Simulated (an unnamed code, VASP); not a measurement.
## Two plane-wave programs on ZrO2

INCAR

```
ALGO = Normal ; EDIFF = 1E-6
ENCUT = 600 ; GGA = PE
GGA_COMPAT = False ; ISIF = 2
ISMEAR = 0 ; LASPH = True
LCHARG = False ; LREAL = False
LWAVE = False ; NBANDS = 33
NELM = 120 ; PREC = Accurate
SIGMA = 0.05
```

Contents of KPOINTS:

```
k-points
0
Gamma
  8 8 8
```

POSCAR

```
ZrO2
1.0
   -2.0154525140      2.0154525140      5.3809061738
    2.0154525140     -2.0154525140      5.3809061738
    2.0154525140      2.0154525140     -5.3809061738
Zr O
2 4
Direct
    0.0000000000      0.0000000000      0.0000000000
    0.7500000000      0.2500000000      0.5000000000
    0.8034705491      0.8034705491      0.0000000000
    0.1965294509      0.1965294509      0.0000000000
    0.9465294509      0.4465294509      0.5000000000
    0.5534705491      0.0534705491      0.5000000000
```

Input for the unnamed code:

```yaml
crystal:
  lattice:
    - [-2.015452514, 2.015452514, 5.3809061738]
    - [2.015452514, -2.015452514, 5.3809061738]
    - [2.015452514, 2.015452514, -5.3809061738]
  atoms:
    - { symbol: Zr, position: [0.0, 0.0, 0.0] }
    - { symbol: Zr, position: [0.75, 0.25, 0.5] }
    - { symbol: O, position: [0.8034705491, 0.8034705491, 0.0] }
    - { symbol: O, position: [0.1965294509, 0.1965294509, 0.0] }
    - { symbol: O, position: [0.9465294509, 0.4465294509, 0.5] }
    - { symbol: O, position: [0.5534705491, 0.0534705491, 0.5] }
basis:
  ecutwfc: 520.0
  xc_grid: 2
kpoints:
  mp_grid: { grid: [8, 8, 8] }
hamiltonian:
  xc: pbe
scf:
  occupations: { method: gaussian, width: 0.05 }
output:
  forces: true
  eigenvalues: true
  stress: true
```

Alike in both runs: task single point; functional PBE; k mesh 8 × 8 × 8; occupations gaussian, width 0.05 eV; no spin polarisation.

|  | VASP | unnamed code |
| --- | --- | --- |
| version | VASP 6.6.1 | unnamed code |
| potentials or method | VASP PAW PBE potentials, release 64 (Zr_sv, O) | scalar-relativistic, plane waves, PAW |
| plane-wave cutoff (eV) | 600 | 520 |
| valence electrons in the cell | 48 | 48 |

```csv
,VASP,unnamed code,unnamed code less VASP
gap on the k mesh at the Fermi level (eV),3.87,3.87,+0.005
pressure (GPa),1.8,1.7,-0.09
"traceless stress, the component that is largest in VASP (GPa)",4.67,4.54,-0.135
rms of the force components (eV/Å),0.370,0.365,-0.0046
```

Atom by atom the forces differ by 0.005 eV/Å (rms over components).

Cost of the runs:

- unnamed code: 11 s of wall time on 2 threads of an Intel Xeon at 2.5 GHz (Skylake/Cascade Lake), started by `dft run input.yaml --threads 2 --pin off --max-ram 4096MiB --backend cpu --events-out ev --progress --plain --runs-dir out`.

Each time is that of a single run on a host shared with other jobs, which can slow it. A run may also have computed things that aren't shown. The unnamed code was a development build. These times show the scale of the cost.
